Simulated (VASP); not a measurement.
# Bi (I4/mmm) in VASP: further runs

Runs on Bi. Level: PBEsol+D3(BJ). Tasks: single point.

Program: VASP 6.6.1. These are calculated values, not measurements. Logs are shortened: lines on timing, memory, paths and dates and some standing lists are left out, and cuts for length are marked.

## (1) The cell of the first run

Symmetry: I4/mmm, No. 139, tetragonal system. The conventional cell has a = 3.802 Å, b = 3.802 Å, c = 4.415 Å, α = 90.00°, β = 90.00°, γ = 90.00°. Bi (site symmetry 4/mmm) has 14 Bi at 3.48 to 4.41 Å within 4.6 Å.

## (2) Single point, PBEsol+D3(BJ) (31.90 Å³/atom)

File INCAR:

```
PREC = Accurate ; ENCUT = 520
EDIFF = 1E-6 ; ISMEAR = 0
SIGMA = 0.15 ; LREAL = F
LASPH = T ; NELM = 80
ALGO = Fast ; ISIF = 2
LWAVE = F ; LCHARG = T
GGA = PS ; IVDW = 12
LELF = T ; LVHAR = T
NBANDS = 14
```

File KPOINTS:

```
Automatic mesh
0
Gamma
  18 18 18
```

File POSCAR:

```
Bi
1.0
   -1.9008408628      1.9008408628      2.2072564099
    1.9008408628     -1.9008408628      2.2072564099
    1.9008408628      1.9008408628     -2.2072564099
Bi
1
Direct
    0.0000000000      0.0000000000      0.0000000000
```

Potentials or basis: VASP PAW PBE potentials, release 64 (Bi_d).

Run with:

```
> cat potpaw_PBE.64/Bi_d/POTCAR > POTCAR
> mpirun -np 1 vasp_std > vasp.out
```

OUTCAR:

```text
PREC = Accurate
   ENCUT = 520
   EDIFF = 1E-6
   ISMEAR = 0
   LREAL = F
   LASPH = T
   NELM = 80
   ISIF = 2
   GGA = PS
   IVDW = 12
 IVDW          = 12

 ion  position               nearest neighbor table
   1  0.000  0.000  0.000-

  LATTYP: Found a body centered tetragonal cell.
 ALAT       =     3.8016817256
 C/A-ratio  =     1.1612000000

  Lattice vectors:

 A1 = (  -1.9008408628,   1.9008408628,   2.2072564099)
 A2 = (   1.9008408628,  -1.9008408628,   2.2072564099)
 A3 = (   1.9008408628,   1.9008408628,  -2.2072564099)

Analysis of symmetry for initial positions (statically):
=====================================================================
 Subroutine PRICEL returns:
 Original cell was already a primitive cell.

 Routine SETGRP: Setting up the symmetry group for a
 body centered tetragonal supercell.

 Subroutine GETGRP returns: Found 16 space group operations
 (whereof 16 operations were pure point group operations)
 out of a pool of 16 trial point group operations.

The static configuration has the point symmetry D_4h.

Analysis of symmetry for dynamics (positions and initial velocities):
=====================================================================
 Subroutine PRICEL returns:
 Original cell was already a primitive cell.

 Routine SETGRP: Setting up the symmetry group for a
 body centered tetragonal supercell.

 Subroutine GETGRP returns: Found 16 space group operations
 (whereof 16 operations were pure point group operations)
 out of a pool of 16 trial point group operations.

The dynamic configuration has the point symmetry D_4h.

 Subroutine INISYM returns: Found 16 space group operations
 (whereof 16 operations are pure point group operations),
 and found     1 'primitive' translations

----------------------------------------------------------------------------------------

                                     Primitive cell

  volume of cell :      31.9010

  direct lattice vectors                    reciprocal lattice vectors
    -1.900840863  1.900840863  2.207256410     0.000000000  0.263041483  0.226525563
     1.900840863 -1.900840863  2.207256410     0.263041483  0.000000000  0.226525563
     1.900840863  1.900840863 -2.207256410     0.263041483  0.263041483  0.000000000

  length of vectors
     3.478271529  3.478271529  3.478271529     0.347137800  0.347137800  0.371996833

  position of ions in fractional coordinates (direct lattice)
     0.000000000  0.000000000  0.000000000

  ion indices of the primitive-cell ions
   primitive index   ion index
                 1           1

----------------------------------------------------------------------------------------

 KPOINTS: Automatic mesh

Automatic generation of k-mesh.
 Grid dimensions read from file:
 generate k-points for:   18   18   18

 Generating k-lattice:

  Cartesian coordinates                     Fractional coordinates (reciprocal lattice)
     0.000000000  0.014613416  0.012584753     0.055555556  0.000000000  0.000000000
     0.014613416  0.000000000  0.012584753     0.000000000  0.055555556  0.000000000
     0.014613416  0.014613416  0.000000000     0.000000000  0.000000000  0.055555556

  Length of vectors
     0.019285433  0.019285433  0.020666491

  Shift w.r.t. Gamma in fractional coordinates (k-lattice)
     0.000000000  0.000000000  0.000000000

 Subroutine IBZKPT returns following result:
 ===========================================

 Found    480 irreducible k-points:

 Following reciprocal coordinates:
            Coordinates               Weight
  0.000000  0.000000  0.000000      1.000000
  0.055556  0.000000 -0.000000      8.000000
  0.111111  0.000000 -0.000000      8.000000
  0.166667 -0.000000  0.000000      8.000000
  0.222222  0.000000  0.000000      8.000000
  0.277778  0.000000  0.000000      8.000000
[... 16 lines left out ...]
 -0.277778  0.055556  0.000000     16.000000
 -0.222222  0.055556  0.000000     16.000000
 [... further k-points ...]
   k-points           NKPTS =    480   k-points in BZ     NKDIM =    480   number of bands    NBANDS=     14
   number of dos      NEDOS =    301   number of ions     NIONS =      1
   total plane-waves  NPLWV =  21952
   dimension x,y,z NGX =    28 NGY =   28 NGZ =   28
   dimension x,y,z NGXF=    56 NGYF=   56 NGZF=   56
   ions per type =               1
   NGX,Y,Z   is equivalent  to a cutoff of  13.38, 13.38, 13.38 a.u.
   NGXF,Y,Z  is equivalent  to a cutoff of  26.77, 26.77, 26.77 a.u.
 SYSTEM =  unknown system
   PREC   = accura    normal or accurate (medium, high low for compatibility)
   ISTART =      0    job   : 0-new  1-cont  2-samecut
   ICHARG =      2    charge: 1-file 2-atom 10-const
   ISPIN  =      1    spin polarized calculation?
   LNONCOLLINEAR =      F non collinear calculations
   LSORBIT =      F    spin-orbit coupling
   LASPH  =      T    aspherical Exc in radial PAW
   ENCUT  =  520.0 eV  38.22 Ry    6.18 a.u.   6.47  6.47  6.47*2*pi/ulx,y,z
   NELM   =     80;   NELMIN=  2; NELMDL= -5     # of ELM steps
   EDIFF  = 0.1E-05   stopping-criterion for ELM
   LREAL  =      F    real-space projection
   EDIFFG = 0.1E-04   stopping-criterion for IOM
   NSW    =      0    number of steps for IOM
   IBRION =     -1    ionic relax: 0-MD 1-quasi-New 2-CG
   NFREE  =      0    steps in history (QN), initial steepest desc. (CG)
   ISIF   =      2    stress and relaxation
   ISYM   =      2    0-nonsym 1-usesym 2-fastsym
   POTIM  = 0.5000    time-step for ionic-motion
   TEBEG  =    0.0;   TEEND  =   0.0 temperature during run
   PSTRESS=    0.0 pullay stress
   NELECT =      15.0000    total number of electrons
   NUPDOWN=      -1.0000    fix difference up-down
   EMIN   =  10.00;   EMAX   =-10.00  energy-range for DOS
   EFERMI =   0.00;   METHOD = LEGACY
   ISMEAR =     0;   SIGMA  =   0.15  broadening in eV -4-tet -1-fermi 0-gaus
   EFERMI_NEDOS =   21; number of points for ismear=-14 and -15
   IALGO  =     68    algorithm
   IMIX   =      4    mixing-type and parameters
     AMIX     =   0.40;   BMIX     =  1.00
     AMIX_MAG =   1.60;   BMIX_MAG =  1.00
  volume/ion in A,a.u.               =      31.90       215.28
  Fermi-wavevector in a.u.,A,eV,Ry     =   1.273026  2.405670 22.049524  1.620594
  Thomas-Fermi vector in A             =   2.405872
   LORBIT       =      0    0 simple, 1 ext, 2 COOP (PROOUT), +10 PAW based schemes
   GGA     = PS    functional components
   LHFCALC =     F    Hartree Fock is set to
   AEXX    =    0.0000 exact exchange contribution
   IVDW    =    12    specifies the selected vdW correction
   LEPSILON=     F    determine dielectric tensor
   LRPA    =     F    only Hartree local field effects (RPA)
 non-spin polarized calculation
 RMM-DIIS sequential band-by-band and
 Gauss-broadening in eV      SIGMA  =   0.15
  energy-cutoff  :      520.00
  volume of cell :       31.90
 maximum number of plane-waves:       873
 NGX is ok and might be reduce to    28

 number of electron      15.0000002 magnetization

 Free energy of the ion-electron system (eV)
  ---------------------------------------------------
  ext. energy  EPLUGINS =         0.00000000
  ---------------------------------------------------
  free energy    TOTEN  =        -4.18388008 eV

  energy without entropy =       -4.17605848  energy(sigma->0) =       -4.17996928

 E-fermi :   7.4640     XC(G=0): -10.3212

 val. band max:        7.4599039985   @ k =  -0.2222   0.4444   0.1111
 cond. band min:       7.4792278305   @ k =   0.1111   0.1111   0.0556
 fundamental gap:      0.0193238320
 Fermi energy:         7.4639616017

 k-point     1 :       0.0000    0.0000    0.0000
  band No.  band energies     occupation
      1     -15.4935      2.00000
      2     -15.4935      2.00000
      3     -15.4606      2.00000
      4     -15.4066      2.00000
      5     -15.3634      2.00000
      6      -5.9261      2.00000
      7      12.1911      0.00000
      8      12.4070      0.00000
      9      12.4070      0.00000
     10      16.1256      0.00000
     11      17.0164      0.00000
     12      18.3278      0.00000
     13      18.3278      0.00000
     14      18.8823      0.00000

 k-point     2 :       0.0556    0.0000   -0.0000
  band No.  band energies     occupation
      1     -15.4914      2.00000
      2     -15.4910      2.00000
      3     -15.4590      2.00000
      4     -15.4068      2.00000
      5     -15.3644      2.00000
      6      -5.8736      2.00000
      7      11.6405      0.00000
      8      12.2712      0.00000
      9      12.2759      0.00000
     10      16.4456      0.00000
     11      16.7957      0.00000
     12      18.2549      0.00000
     13      18.4765      0.00000
     14      18.7287      0.00000

 k-point     3 :       0.1111    0.0000   -0.0000
  band No.  band energies     occupation
      1     -15.4871      2.00000
      2     -15.4858      2.00000
      3     -15.4512      2.00000
      4     -15.4074      2.00000
      5     -15.3670      2.00000
      6      -5.7168      2.00000
      7      10.2797      0.00000
      8      11.9303      0.00000
      9      12.1799      0.00000
     10      15.9692      0.00000
     11      17.5627      0.00000
     12      17.8295      0.00000
     13      18.0458      0.00000
     14      19.1690      0.00000
[... 324 lines left out ...]
 k-point    23 :      -0.2778    0.0556    0.0000
  band No.  band energies     occupation
      1     -15.4919      2.00000
      2     -15.4674      2.00000
      3     -15.4077      2.00000
      4     -15.3935      2.00000
      5     -15.3706      2.00000
      6      -4.8258      2.00000
      7       6.3791      2.00000
      8      10.5418      0.00000
      9      11.4744      0.00000
     10      15.1255      0.00000
     11      16.1707      0.00000
     12      17.2919      0.00000
     13      19.9200      0.00000
     14      20.4555      0.00000

 k-point    24 :      -0.2222    0.0556    0.0000
  band No.  band energies     occupation
      1     -15.4890      2.00000
      2     -15.4737      2.00000
      3     -15.4199      2.00000
      4     -15.4056      2.00000
      5     -15.3705      2.00000
      6      -5.2257      2.00000
      7       7.8311      0.00054
      8      11.0611      0.00000
      9      11.6452      0.00000
     10      15.4757      0.00000
     11      16.4255      0.00000
     12      17.6541      0.00000
     13      18.9107      0.00000
     14      19.8188      0.00000

 [... further k-points ...]

------------------------ aborting loop because EDIFF is reached ----------------------------------------

 Edisp (eV)   -0.50993

 E8    (eV) :    -0.3646

  FORCE on cell =-STRESS in cart. coord.  units (eV):
  Direction    XX          YY          ZZ          XY          YZ          ZX
  --------------------------------------------------------------------------------------
  -------------------------------------------------------------------------------------
  Total      -1.02191    -1.02191    -1.37651     0.00000     0.00000     0.00000
  in kB     -51.32404   -51.32404   -69.13309     0.00000     0.00000     0.00000
  external pressure =      -57.26 kB  Pullay stress =        0.00 kB

 VOLUME and BASIS-vectors are now :
 -----------------------------------------------------------------------------
  energy-cutoff  :      520.00
  volume of cell :       31.90
      direct lattice vectors                 reciprocal lattice vectors
    -1.900840863  1.900840863  2.207256410     0.000000000  0.263041483  0.226525563
     1.900840863 -1.900840863  2.207256410     0.263041483  0.000000000  0.226525563
     1.900840863  1.900840863 -2.207256410     0.263041483  0.263041483  0.000000000

 POSITION                                       TOTAL-FORCE (eV/Angst)
 -----------------------------------------------------------------------------------
      0.00000      0.00000      0.00000        -0.000000      0.000000      0.000000
 -----------------------------------------------------------------------------------
    total drift:                               -0.000000     -0.000000     -0.000000

  FREE ENERGIE OF THE ION-ELECTRON SYSTEM (eV)
  ---------------------------------------------------
  free  energy   TOTEN  =        -4.6938148338 eV

  energy  without entropy=       -4.6859932297  energy(sigma->0) =       -4.68990403
```

Run time: 3.1 min. Hardware: 1 thread of Intel Xeon Platinum 8375C at 2.90GHz (Ice Lake), shared host; peak memory 0.31 GiB.

What came out:

- Free energy: -4.6938 eV
- Pressure: -5.7 GPa
- Band gap on the k mesh: zero (an odd number of electrons rules out a gap without spin polarisation)
- Dispersion energy per atom: -0.510 eV

Levels at points of the mesh, in eV from the Fermi level:
```csv
k point,band 5,band 6,band 7,band 8,band 9,band 10
"(0.00, 0.00, 0.00)",-22.83,-13.39,4.73,4.94,4.94,8.66
"(0.50, 0.00, 0.00)",-22.77,-10.61,-5.05,2.12,3.87,6.50
"(0.50, 0.50, 0.00)",-22.75,-10.12,-4.72,0.77,1.98,4.88
"(0.50, 0.50, 0.50)",-22.77,-8.72,-3.11,-0.93,-0.93,3.31
```

Caveat: the cell stands under tension; the PAW data sets were made with another functional, which shifts forces and pressure a little; spin-orbit coupling is left out, which moves the levels of the heavy elements.

## (3) Single point, PBEsol+D3(BJ) (31.90 Å³/atom)

File INCAR:

```
SYSTEM = Bi
ALGO = Fast ; EDIFF = 1E-6
ENCUT = 520 ; GGA = PS
ISIF = 2 ; ISMEAR = 0
IVDW = 12 ; LASPH = .True.
LCHARG = .True. ; LELF = .True.
LREAL = .False. ; LVHAR = .True.
LWAVE = .False. ; NBANDS = 14
NELM = 100 ; PREC = Accurate
SIGMA = 0.15
```

File KPOINTS:

```
k-points
0
Gamma
  18 18 18
  0 0 0
```

File POSCAR:

```
Bi
1.0
   -1.8084583896      1.8084583896      2.4385252926
    1.8084583896     -1.8084583896      2.4385252926
    1.8084583896      1.8084583896     -2.4385252926
Bi
1
Direct
    0.0000000000      0.0000000000      0.0000000000
```

Potentials or basis: VASP PAW PBE potentials, release 64 (Bi_d).

Run with:

```
> cat potpaw_PBE.64/Bi_d/POTCAR > POTCAR
> mpirun -np 1 vasp_std > vasp.out
```

Wall time 3.1 min (1 thread of Intel Xeon Platinum 8375C at 2.90GHz (Ice Lake), shared host); peak memory 0.31 GiB.

The run converged. Its results:

| Quantity | Value |
| --- | --- |
| Free energy | -4.6618 eV |
| Pressure | -5.7 GPa |
| Band gap on the k mesh | zero (an odd number of electrons rules out a gap without spin polarisation) |
| Dispersion energy per atom | -0.510 eV |

Stress tensor (GPa, compression positive):
```
-5.44  0.00  0.00
 0.00 -5.44  0.00
 0.00  0.00 -6.11
```

Levels at points of the mesh, in eV from the Fermi level:
| k point | band 5 | band 6 | band 7 | band 8 | band 9 | band 10 |
| --- | --- | --- | --- | --- | --- | --- |
| (0.00, 0.00, 0.00) | -22.93 | -13.47 | 4.73 | 4.77 | 4.77 | 8.51 |
| (0.50, 0.00, 0.00) | -22.87 | -10.73 | -5.17 | 2.91 | 3.54 | 7.10 |
| (0.50, 0.50, 0.00) | -22.85 | -9.82 | -4.49 | 0.36 | 0.69 | 4.15 |
| (0.50, 0.50, 0.50) | -22.86 | -9.43 | -4.15 | -0.01 | -0.01 | 3.72 |

Caveat: the cell stands under tension; the PAW data sets were made with another functional, which shifts forces and pressure a little; spin-orbit coupling is left out, which moves the levels of the heavy elements.

## (4) Single point, PBEsol+D3(BJ) (31.90 Å³/atom)

File INCAR:

```
SYSTEM = Bi
  PREC = Accurate
  ENCUT = 520
  EDIFF = 1E-7
  ISMEAR = 0
  SIGMA = 0.15
  LREAL = .FALSE.
  LASPH = .TRUE.
  NELM = 100
  ALGO = Fast
  ISIF = 2
  LWAVE = .FALSE.
  LCHARG = .FALSE.
  GGA = PS
  IVDW = 12
  NBANDS = 14
```

File KPOINTS:

```
Automatic mesh
0
G
  18 18 18
  0 0 0
```

File POSCAR:

```
Bi
1.0
   -1.7205580861      1.7205580861      2.6940498513
    1.7205580861     -1.7205580861      2.6940498513
    1.7205580861      1.7205580861     -2.6940498513
Bi
1
Direct
    0.0000000000      0.0000000000      0.0000000000
```

Run with:

```
> cat potpaw_PBE.64/Bi_d/POTCAR > POTCAR
> mpirun -np 1 vasp_std > vasp.out
```

Run time: 3.4 min. Hardware: 1 thread of Intel Xeon Platinum 8375C at 2.90GHz (Ice Lake), shared host; peak memory 0.31 GiB.

It converged, with:

```
Free energy                : -4.6668 eV
Pressure                   : -5.5 GPa
Band gap on the k mesh     : zero (an odd number of electrons rules out a gap without spin polarisation)
Dispersion energy per atom : -0.510 eV
```

Stress tensor (GPa, compression positive):
```
-5.73  0.00  0.00
 0.00 -5.73  0.00
 0.00  0.00 -5.10
```

Levels at points of the mesh, in eV from the Fermi level:
```tsv
k point	band 5	band 6	band 7	band 8	band 9	band 10
(0.00, 0.00, 0.00)	-22.89	-13.45	4.67	4.80	4.80	8.51
(0.50, 0.00, 0.00)	-22.85	-10.71	-5.15	2.42	4.03	6.74
(0.50, 0.50, 0.00)	-22.80	-9.37	-4.12	-0.33	0.39	3.75
(0.50, 0.50, 0.50)	-22.85	-10.28	-4.77	1.14	1.14	4.72
```

Caveat: the cell stands under tension; the PAW data sets were made with another functional, which shifts forces and pressure a little; spin-orbit coupling is left out, which moves the levels of the heavy elements.

(Continued in part 2 of 2.)

The gap in the log of VASP goes by the Fermi energy; the results here count the filled bands.